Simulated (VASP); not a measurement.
TaN, 2 atoms in the cell. The structure is cubic, space group Fm-3m (No. 225). The conventional cell has a = 4.375 Å, b = 4.375 Å, c = 4.375 Å, α = 90.00°, β = 90.00°, γ = 90.00°. Ta (site symmetry m-3m) has 6 N at 2.19 Å within 2.9 Å. N (site symmetry m-3m) has 6 Ta at 2.19 Å within 2.9 Å. 

- Program: VASP 6.6.1
- Task: single point
- Functional: PBEsol
- Potentials or basis: VASP PAW PBE potentials, release 64 (Ta_pv, N)
- Cutoff: 600 eV
- k mesh: 16 × 16 × 16
- Occupations: gaussian, width 0.1 eV
- Spin: no spin polarisation
- Dipole correction: no
- Further INCAR settings: ALGO = Normal; EDIFF = 1e-06; NBANDS = 15

Potentials or basis: VASP PAW PBE potentials, release 64 (Ta_pv, N).

Run with:

```sh
$ cat potpaw_PBE.64/Ta_pv/POTCAR potpaw_PBE.64/N/POTCAR > POTCAR
$ mpirun -np 1 vasp_std > vasp.out
```

Hardware: 1 thread of Intel Xeon 8481C, on a shared host.

Question: Estimate the wall time of this run.

Answer: Wall time 48 s on 1 thread of Intel Xeon 8481C, on a shared host, peak memory 0.21 GiB. Counts: scf iterations 13, k points 145.
